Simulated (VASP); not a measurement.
# ZnAu (P-6m2) in VASP: further runs

Runs on ZnAu. Level: PBE. Tasks: relaxation of cell and atoms.

Program: VASP 6.6.1. These are calculated values, not measurements. Logs are shortened: lines on timing, memory, paths and dates and some standing lists are left out, and cuts for length are marked.

**1. The cell of the first run**

Symmetry: P-6m2, No. 187, hexagonal system. Conventional cell: a = 3.515 Å, b = 3.515 Å, c = 3.386 Å, α = 90.00°, β = 90.00°, γ = 120.00°. Zn (site symmetry -6m2) has 6 Au at 2.64 Å and 8 Zn at 3.39 to 3.51 Å within 3.6 Å. Within 3.6 Å of Au (site symmetry -6m2) lie 6 Zn at 2.64 Å and 8 Au at 3.39 to 3.51 Å.

**2. Relaxation of cell and atoms, PBE**

File INCAR:

```
PREC = Accurate ; ENCUT = 600
EDIFF = 1E-6 ; ISMEAR = 0
SIGMA = 0.1 ; LREAL = False
LASPH = True ; NELM = 100
ALGO = Fast ; ISIF = 3
LWAVE = False ; LCHARG = False
GGA = PE ; IBRION = 2
NSW = 100 ; EDIFFG = -0.01
```

File KPOINTS:

```
Automatic mesh
0
Gamma
  18 18 16
```

File POSCAR:

```
ZnAu
1.0
    3.5148114100      0.0000000000      0.0000000000
   -1.7574057050      3.0439159706      0.0000000000
    0.0000000000      0.0000000000      3.3855307302
Zn Au
1 1
Direct
    0.0000000000      0.0000000000      0.0000000000
    0.6666666667      0.3333333333      0.5000000000
```

Potentials or basis: VASP PAW PBE potentials, release 64 (Zn, Au).

Launch:

```console
$ cat potpaw_PBE.64/Zn/POTCAR potpaw_PBE.64/Au/POTCAR > POTCAR
$ mpirun -np 1 vasp_std > vasp.out
```

OUTCAR:

```text
PREC = Accurate
   ENCUT = 600
   EDIFF = 1E-6
   ISMEAR = 0
   LREAL = False
   LASPH = True
   NELM = 100
   ISIF = 3
   GGA = PE
   IBRION = 2
   NSW = 100
   EDIFFG = -0.01

 ion  position               nearest neighbor table
   1  0.000  0.000  0.000-   2 2.64   2 2.64   2 2.64   2 2.64   2 2.64   2 2.64
   2  0.667  0.333  0.500-   1 2.64   1 2.64   1 2.64   1 2.64   1 2.64   1 2.64

  LATTYP: Found a hexagonal cell.
 ALAT       =     3.5148114100
 C/A-ratio  =     0.9632183168

  Lattice vectors:

 A1 = (   3.5148114100,   0.0000000000,   0.0000000000)
 A2 = (  -1.7574057050,   3.0439159706,   0.0000000000)
 A3 = (   0.0000000000,   0.0000000000,   3.3855307302)

Analysis of symmetry for initial positions (statically):
=====================================================================
 Subroutine PRICEL returns:
 Original cell was already a primitive cell.

 Routine SETGRP: Setting up the symmetry group for a
 hexagonal supercell.

 Subroutine GETGRP returns: Found 12 space group operations
 (whereof 12 operations were pure point group operations)
 out of a pool of 24 trial point group operations.

The static configuration has the point symmetry D_3h.

Analysis of symmetry for dynamics (positions and initial velocities):
=====================================================================
 Subroutine PRICEL returns:
 Original cell was already a primitive cell.

 Routine SETGRP: Setting up the symmetry group for a
 hexagonal supercell.

 Subroutine GETGRP returns: Found 12 space group operations
 (whereof 12 operations were pure point group operations)
 out of a pool of 24 trial point group operations.

The dynamic configuration has the point symmetry D_3h.

 Subroutine INISYM returns: Found 12 space group operations
 (whereof 12 operations are pure point group operations),
 and found     1 'primitive' translations

----------------------------------------------------------------------------------------

                                     Primitive cell

  volume of cell :      36.2211

  direct lattice vectors                    reciprocal lattice vectors
     3.514811410  0.000000000  0.000000000     0.284510286  0.164262090  0.000000000
    -1.757405705  3.043915971  0.000000000     0.000000000  0.328524181  0.000000000
     0.000000000  0.000000000  3.385530730     0.000000000  0.000000000  0.295374663

  length of vectors
     3.514811410  3.514811410  3.385530730     0.328524181  0.328524181  0.295374663

  position of ions in fractional coordinates (direct lattice)
     0.000000000  0.000000000  0.000000000
     0.666666667  0.333333333  0.500000000

  ion indices of the primitive-cell ions
   primitive index   ion index
                 1           1
                 2           2

----------------------------------------------------------------------------------------

 KPOINTS: Automatic mesh

Automatic generation of k-mesh.
 Grid dimensions read from file:
 generate k-points for:   18   18   16

 Generating k-lattice:

  Cartesian coordinates                     Fractional coordinates (reciprocal lattice)
     0.015806127  0.009125672  0.000000000     0.055555556  0.000000000  0.000000000
     0.000000000  0.018251343  0.000000000     0.000000000  0.055555556  0.000000000
     0.000000000  0.000000000  0.018460916     0.000000000  0.000000000  0.062500000

  Length of vectors
     0.018251343  0.018251343  0.018460916

  Shift w.r.t. Gamma in fractional coordinates (k-lattice)
     0.000000000  0.000000000  0.000000000

 Subroutine IBZKPT returns following result:
 ===========================================

 Found    333 irreducible k-points:

 Following reciprocal coordinates:
            Coordinates               Weight
  0.000000  0.000000  0.000000      1.000000
  0.055556  0.000000  0.000000      6.000000
  0.111111  0.000000  0.000000      6.000000
  0.166667  0.000000  0.000000      6.000000
  0.222222  0.000000  0.000000      6.000000
  0.277778  0.000000  0.000000      6.000000
[... 16 lines left out ...]
  0.333333  0.111111  0.000000     12.000000
  0.388889  0.111111  0.000000     12.000000
 [... further k-points ...]
   k-points           NKPTS =    333   k-points in BZ     NKDIM =    333   number of bands    NBANDS=     15
   number of dos      NEDOS =    301   number of ions     NIONS =      2
   total plane-waves  NPLWV =  21952
   dimension x,y,z NGX =    28 NGY =   28 NGZ =   28
   dimension x,y,z NGXF=    56 NGYF=   56 NGZF=   56
   ions per type =               1   1
   NGX,Y,Z   is equivalent  to a cutoff of  13.24, 13.24, 13.75 a.u.
   NGXF,Y,Z  is equivalent  to a cutoff of  26.49, 26.49, 27.50 a.u.
 SYSTEM =  unknown system
   PREC   = accura    normal or accurate (medium, high low for compatibility)
   ISTART =      0    job   : 0-new  1-cont  2-samecut
   ICHARG =      2    charge: 1-file 2-atom 10-const
   ISPIN  =      1    spin polarized calculation?
   LNONCOLLINEAR =      F non collinear calculations
   LSORBIT =      F    spin-orbit coupling
   LASPH  =      T    aspherical Exc in radial PAW
   ENCUT  =  600.0 eV  44.10 Ry    6.64 a.u.   7.02  7.02  6.76*2*pi/ulx,y,z
   NELM   =    100;   NELMIN=  2; NELMDL= -5     # of ELM steps
   EDIFF  = 0.1E-05   stopping-criterion for ELM
   LREAL  =      F    real-space projection
   EDIFFG = -.1E-01   stopping-criterion for IOM
   NSW    =    100    number of steps for IOM
   IBRION =      2    ionic relax: 0-MD 1-quasi-New 2-CG
   NFREE  =      1    steps in history (QN), initial steepest desc. (CG)
   ISIF   =      3    stress and relaxation
   ISYM   =      2    0-nonsym 1-usesym 2-fastsym
   POTIM  = 0.5000    time-step for ionic-motion
   TEBEG  =    0.0;   TEEND  =   0.0 temperature during run
   PSTRESS=    0.0 pullay stress
   NELECT =      23.0000    total number of electrons
   NUPDOWN=      -1.0000    fix difference up-down
   EMIN   =  10.00;   EMAX   =-10.00  energy-range for DOS
   EFERMI =   0.00;   METHOD = LEGACY
   ISMEAR =     0;   SIGMA  =   0.10  broadening in eV -4-tet -1-fermi 0-gaus
   EFERMI_NEDOS =   21; number of points for ismear=-14 and -15
   IALGO  =     68    algorithm
   IMIX   =      4    mixing-type and parameters
     AMIX     =   0.40;   BMIX     =  1.00
     AMIX_MAG =   1.60;   BMIX_MAG =  1.00
  volume/ion in A,a.u.               =      18.11       122.22
  Fermi-wavevector in a.u.,A,eV,Ry     =   1.407117  2.659066 26.939250  1.979979
  Thomas-Fermi vector in A             =   2.529409
   LORBIT       =      0    0 simple, 1 ext, 2 COOP (PROOUT), +10 PAW based schemes
   GGA     = PE    functional components
   LHFCALC =     F    Hartree Fock is set to
   AEXX    =    0.0000 exact exchange contribution
   IVDW    =     0    specifies the selected vdW correction
   LEPSILON=     F    determine dielectric tensor
   LRPA    =     F    only Hartree local field effects (RPA)
 conjugate gradient relaxation of ions
 non-spin polarized calculation
 RMM-DIIS sequential band-by-band and
 Gauss-broadening in eV      SIGMA  =   0.10
  energy-cutoff  :      600.00
  volume of cell :       36.22
 maximum number of plane-waves:      1230
 NGX is ok and might be reduce to    28

--------------------------------------- Ionic step        1  -------------------------------------------

 number of electron      22.9999992 magnetization

 Free energy of the ion-electron system (eV)
  ---------------------------------------------------
  ext. energy  EPLUGINS =         0.00000000
  ---------------------------------------------------
  free energy    TOTEN  =        -4.57443355 eV

  energy without entropy =       -4.57148676  energy(sigma->0) =       -4.57296015

------------------------ aborting loop because EDIFF is reached ----------------------------------------

  FORCE on cell =-STRESS in cart. coord.  units (eV):
  Direction    XX          YY          ZZ          XY          YZ          ZX
  --------------------------------------------------------------------------------------
  -------------------------------------------------------------------------------------
  Total        0.1394329      0.1394329      0.1549875      0.0000000      0.0000000      0.0000000
  in kB        6.1675760      6.1675760      6.8556050      0.0000000      0.0000000      0.0000000
  external PRESSURE =       6.3969190 kB  Pullay stress =       0.0000000 kB
[... 129 lines left out ...]
  energy  without entropy=       -4.5719492247  energy(sigma->0) =       -4.57342303

--------------------------------------- Ionic step        5  -------------------------------------------

 number of electron      22.9999997 magnetization

 Free energy of the ion-electron system (eV)
  ---------------------------------------------------
  ext. energy  EPLUGINS =         0.00000000
  ---------------------------------------------------
  free energy    TOTEN  =        -4.57490067 eV

  energy without entropy =       -4.57195321  energy(sigma->0) =       -4.57342694

 E-fermi :   5.0863     XC(G=0): -11.3818

 val. band max:        5.0824931898   @ k =   0.3333   0.0000   0.3750
 cond. band min:       5.0905344338   @ k =   0.3333   0.2778   0.0625
 fundamental gap:      0.0080412441
 Fermi energy:         5.0863392362

 k-point     1 :       0.0000    0.0000    0.0000
  band No.  band energies     occupation
      1      -4.0562      2.00000
      2      -2.4181      2.00000
      3      -1.9675      2.00000
      4      -1.9675      2.00000
      5      -1.9205      2.00000
      6      -1.9205      2.00000
      7       0.4101      2.00000
      8       0.5456      2.00000
      9       0.5456      2.00000
     10       1.4849      2.00000
     11       1.4849      2.00000
     12       9.4084      0.00000
     13      12.9463      0.00000
     14      12.9463      0.00000
     15      13.6607      0.00000
[... 397 lines left out ...]
 k-point    24 :       0.3889    0.1111    0.0000
  band No.  band energies     occupation
      1      -2.4017      2.00000
      2      -2.3180      2.00000
      3      -2.1630      2.00000
      4      -1.9527      2.00000
      5      -1.8384      2.00000
      6      -0.9618      2.00000
      7       0.3016      2.00000
      8       0.7463      2.00000
      9       1.0758      2.00000
     10       1.5481      2.00000
     11       1.9689      2.00000
     12       3.4117      2.00000
     13       7.6115      0.00000
     14      13.8817      0.00000
     15      14.7481      0.00000

 [... further k-points ...]

------------------------ aborting loop because EDIFF is reached ----------------------------------------

  FORCE on cell =-STRESS in cart. coord.  units (eV):
  Direction    XX          YY          ZZ          XY          YZ          ZX
  --------------------------------------------------------------------------------------
  -------------------------------------------------------------------------------------
  Total        0.0054664      0.0054664     -0.0195584      0.0000000     -0.0000000      0.0000000
  in kB        0.2400693      0.2400693     -0.8589516      0.0000000     -0.0000000      0.0000000
  external PRESSURE =      -0.1262710 kB  Pullay stress =       0.0000000 kB
[... 17 lines left out ...]
  FREE ENERGIE OF THE ION-ELECTRON SYSTEM (eV)
  ---------------------------------------------------
  free  energy   TOTEN  =        -4.5749006663 eV

  energy  without entropy=       -4.5719532112  energy(sigma->0) =       -4.57342694

 reached required accuracy - stopping structural energy minimisation
```

Wall time 3.3 min (1 thread of Intel Xeon 6975P-C (Granite Rapids), shared host); peak memory 0.38 GiB.

Results:

```
Free energy                           : -4.5749 eV
Relaxed volume                        : 18.24 Å³/atom
Relaxed cell                          : a = 3.523 Å, b = 3.523 Å, c = 3.394 Å, α = 90.00°, β = 90.00°, γ = 120.00°
Space group after relaxing (to 0.1 Å) : P-6m2 (No. 187)
Energy gained by relaxing             : 0.2 meV/atom
Ionic steps                           : 5
Pressure after relaxing               : 0.0 GPa
Band gap on the k mesh                : zero (an odd number of electrons rules out a gap without spin polarisation)
```

The path:
```tsv
step	energy change (eV)	largest force (eV/Å)	pressure (GPa)	volume (Å³)
1	0.0000	0.0000	0.64	36.22
2	-0.0003	0.0000	-0.57	36.60
3	-0.0005	0.0000	0.14	36.47
4	-0.0005	0.0000	-0.09	36.49
5	-0.0005	0.0000	-0.01	36.48
```

Final structure:
```yaml
crystal:
  lattice:
    - [3.52292, 0.00000, 0.00000]
    - [-1.76146, 3.05094, 0.00000]
    - [0.00000, 0.00000, 3.39421]
  atoms:
    - { symbol: Zn, position: [0.00000, 0.00000, 0.00000] }
    - { symbol: Au, position: [0.66667, 0.33333, 0.50000] }
```

Caveat: spin-orbit coupling is left out, which moves the levels of the heavy elements.

**3. Relaxation of cell and atoms, PBE**

This run uses another cell than the first one, of 16.56 Å³/atom.

File INCAR:

```
PREC     = Accurate       # precision mode
ENCUT    = 600            # plane-wave cutoff, eV
EDIFF    = 1E-6           # SCF threshold, eV
ISMEAR   = 0              # smearing method
SIGMA    = 0.1            # smearing width, eV
LREAL    = F              # projectors in reciprocal space
LASPH    = T              # aspherical terms in the spheres
NELM     = 60             # most SCF steps
ALGO     = Fast           # electronic algorithm
ISIF     = 3              # what is computed and relaxed
LWAVE    = F              # write WAVECAR
LCHARG   = F              # write CHGCAR
GGA      = PE             # functional
IBRION   = 2              # ionic algorithm
NSW      = 100            # ionic steps
EDIFFG   = -0.01          # ionic threshold
```

File KPOINTS:

```
Automatic mesh
0
Gamma
  24 24 12
```

File POSCAR:

```
ZnAu
1.0
    2.9509753557      0.0000000000      0.0000000000
   -1.4754876778      2.5556196240      0.0000000000
    0.0000000000      0.0000000000      4.3918998629
Zn Au
1 1
Direct
    0.6666666667      0.3333333333      0.0000000000
    0.0000000000      0.0000000000      0.5000000000
```

Potentials or basis: VASP PAW PBE potentials, release 64 (Zn, Au).

Launch:

```console
$ cat potpaw_PBE.64/Zn/POTCAR potpaw_PBE.64/Au/POTCAR > POTCAR
$ mpirun -np 1 vasp_std > vasp.out
```

OUTCAR:

```text
PREC = Accurate
   ENCUT = 600
   EDIFF = 1E-6
   ISMEAR = 0
   LREAL = F
   LASPH = T
   NELM = 60
   ISIF = 3
   GGA = PE
   IBRION = 2
   NSW = 100
   EDIFFG = -0.01

 ion  position               nearest neighbor table
   1  0.667  0.333  0.000-   2 2.78   2 2.78   2 2.78   2 2.78   2 2.78   2 2.78
   2  0.000  0.000  0.500-   1 2.78   1 2.78   1 2.78   1 2.78   1 2.78   1 2.78

  LATTYP: Found a hexagonal cell.
 ALAT       =     2.9509753557
 C/A-ratio  =     1.4882875434

  Lattice vectors:

 A1 = (   2.9509753557,   0.0000000000,   0.0000000000)
 A2 = (  -1.4754876778,   2.5556196240,   0.0000000000)
 A3 = (   0.0000000000,   0.0000000000,   4.3918998629)

Analysis of symmetry for initial positions (statically):
=====================================================================
 Subroutine PRICEL returns:
 Original cell was already a primitive cell.

 Routine SETGRP: Setting up the symmetry group for a
 hexagonal supercell.

 Subroutine GETGRP returns: Found 12 space group operations
 (whereof 12 operations were pure point group operations)
 out of a pool of 24 trial point group operations.

The static configuration has the point symmetry D_3h.

[... 450 lines left out ...]

 number of electron      23.0000008 magnetization

 Free energy of the ion-electron system (eV)
  ---------------------------------------------------
  ext. energy  EPLUGINS =         0.00000000
  ---------------------------------------------------
  free energy    TOTEN  =        -4.64346692 eV

  energy without entropy =       -4.64048845  energy(sigma->0) =       -4.64197769

 E-fermi :   6.1390     XC(G=0): -11.9747

 val. band max:        6.1221885520   @ k =   0.3333   0.3333   0.2500
 cond. band min:       6.1392816024   @ k =   0.3333   0.0000   0.2500
 fundamental gap:      0.0170930505
 Fermi energy:         6.1390085748

 k-point     1 :       0.0000    0.0000    0.0000
  band No.  band energies     occupation
      1      -3.7357      2.00000
      2      -1.6027      2.00000
      3      -1.0621      2.00000
      4      -1.0621      2.00000
      5      -0.9238      2.00000
      6      -0.9238      2.00000
      7       0.5020      2.00000
      8       1.5382      2.00000
      9       1.5382      2.00000
     10       2.6471      2.00000
     11       2.6471      2.00000
     12       5.5686      2.00000
     13       9.3422      0.00000
     14      18.9133      0.00000
[... 401 lines left out ...]
      2      -1.3930      2.00000
      3      -1.3742      2.00000
      4      -1.1193      2.00000
      5      -0.6875      2.00000
      6       0.0572      2.00000
      7       0.7808      2.00000
      8       1.1490      2.00000
      9       2.4842      2.00000
     10       3.0312      2.00000
     11       3.7198      2.00000
     12       5.8466      1.99996
     13      11.9174      0.00000
     14      12.1202      0.00000
     15      12.6858      0.00000

 [... further k-points ...]

------------------------ aborting loop because EDIFF is reached ----------------------------------------

  FORCE on cell =-STRESS in cart. coord.  units (eV):
  Direction    XX          YY          ZZ          XY          YZ          ZX
  --------------------------------------------------------------------------------------
  -------------------------------------------------------------------------------------
  Total       -0.0017765     -0.0017765     -0.0136341     -0.0000000      0.0000000      0.0000000
  in kB       -0.0854043     -0.0854043     -0.6554359     -0.0000000      0.0000000      0.0000000
  external PRESSURE =      -0.2754148 kB  Pullay stress =       0.0000000 kB
[... 17 lines left out ...]
  FREE ENERGIE OF THE ION-ELECTRON SYSTEM (eV)
  ---------------------------------------------------
  free  energy   TOTEN  =        -4.6434669194 eV

  energy  without entropy=       -4.6404884537  energy(sigma->0) =       -4.64197769

 reached required accuracy - stopping structural energy minimisation
```

OSZICAR:

```text
N       E                     dE             d eps       ncg     rms          rms(c)
DAV:   1     0.136606933989E+03    0.13661E+03   -0.12919E+04 12826   0.220E+03
DAV:   2    -0.482150824737E+00   -0.13709E+03   -0.13220E+03 13608   0.369E+02
DAV:   3    -0.503787082900E+01   -0.45557E+01   -0.45279E+01 15197   0.751E+01
[... 78 lines left out ...]
RMM:   2    -0.464397237507E+01    0.12832E-02   -0.14265E-03 12810   0.449E-01    0.147E-01
RMM:   3    -0.464351317153E+01    0.45920E-03   -0.35022E-04 12810   0.167E-01    0.513E-02
RMM:   4    -0.464346750538E+01    0.45666E-04   -0.11040E-04 12818   0.113E-01    0.168E-02
RMM:   5    -0.464346712700E+01    0.37837E-06   -0.17688E-05 12789   0.573E-02    0.929E-03
RMM:   6    -0.464346691938E+01    0.20762E-06   -0.26527E-06  8710   0.165E-02
   9 F= -.46434669E+01 E0= -.46419777E+01  d E =-.616356E-03
```

Wall time 7.7 min (1 thread of Intel Xeon 6975P-C (Granite Rapids), shared host); peak memory 0.43 GiB.

Results:

| Item | Value |
| --- | --- |
| Free energy | -4.6435 eV |
| Relaxed volume | 16.66 Å³/atom |
| Relaxed cell | a = 3.024 Å, b = 3.024 Å, c = 4.208 Å, α = 90.00°, β = 90.00°, γ = 120.00° |
| Space group after relaxing (to 0.1 Å) | P-6m2 (No. 187) |
| Energy gained by relaxing | 4.9 meV/atom |
| Ionic steps | 9 |
| Pressure after relaxing | 0.0 GPa |
| Band gap on the k mesh | zero (an odd number of electrons rules out a gap without spin polarisation) |

Step by step:
```tsv
step	energy change (eV)	largest force (eV/Å)	pressure (GPa)	volume (Å³)
1	0.0000	0.0000	-0.42	33.12
2	-0.0038	0.0000	0.42	32.91
3	-0.0049	0.0000	1.20	32.73
4	-0.0074	0.0000	0.47	32.95
5	-0.0086	0.0000	0.24	33.12
6	-0.0091	0.0000	-0.64	33.47
7	-0.0092	0.0000	-0.48	33.41
8	-0.0097	0.0000	-0.26	33.35
9	-0.0098	0.0000	-0.03	33.33
```

Final structure:
```
CELL_PARAMETERS angstrom
3.02413 0.00000 0.00000
-1.51206 2.61897 0.00000
0.00000 0.00000 4.20800
ATOMIC_POSITIONS crystal
Zn 0.66667 0.33333 0.00000
Au 0.00000 0.00000 0.50000
```

Caveat: spin-orbit coupling is left out, which moves the levels of the heavy elements.
